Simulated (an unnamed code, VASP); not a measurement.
HgTe: VASP beside the unnamed code

```
Hg Te
1.0
     0.00000    3.24826    3.31455
     3.31455    0.00000    3.31455
     3.31455    3.24826    0.00000
Hg Te
1 1
Direct
  0.00000 0.00000 0.00000
  0.25000 0.25000 0.25000
```

Change from the starting cell: strain e2 = -0.02, atoms carried along.

Alike in both runs: task single point; functional PBE; k mesh 10 × 10 × 10; occupations gaussian, width 0.05 eV; non-collinear spin, spin-orbit coupling.

```csv
,VASP,unnamed code
version,VASP 6.6.1,unnamed code
potentials or method,"VASP PAW PBE potentials, release 64 (Hg, Te)","plane waves, PAW"
plane-wave cutoff (eV),520,420
valence electrons in the cell,18,36
```

|  | VASP | unnamed code | unnamed code less VASP |
| --- | --- | --- | --- |
| pressure (GPa) | 1.0 | 0.7 | -0.22 |
| traceless stress, the component that is largest in VASP (GPa) | 0.19 | 0.19 | +0.006 |

The functional is the same, so the differences come from potentials, cutoffs and numerics. VASP's potentials hold 18 valence electrons a cell and the unnamed code's 36, so a difference there can come from the potentials and not from the codes.

Cost of the runs:

|  | VASP | unnamed code |
| --- | --- | --- |
| wall time | not given | 18 s |
| run on | 1 core | 4 threads |
| processor | Intel Xeon 8259CL | Arm Neoverse V2 |
| launch command | `mpirun -np 1 vasp_ncl > vasp.out` | `dft run input.yaml --threads 4 --pin off --max-ram 7168MiB --backend cpu --events-out ev --progress --plain --runs-dir out` |

Each time is that of a single run on a host shared with other jobs, which can slow it. A time includes anything else that the run computed. The unnamed code was a development build. These times show the scale of the cost.
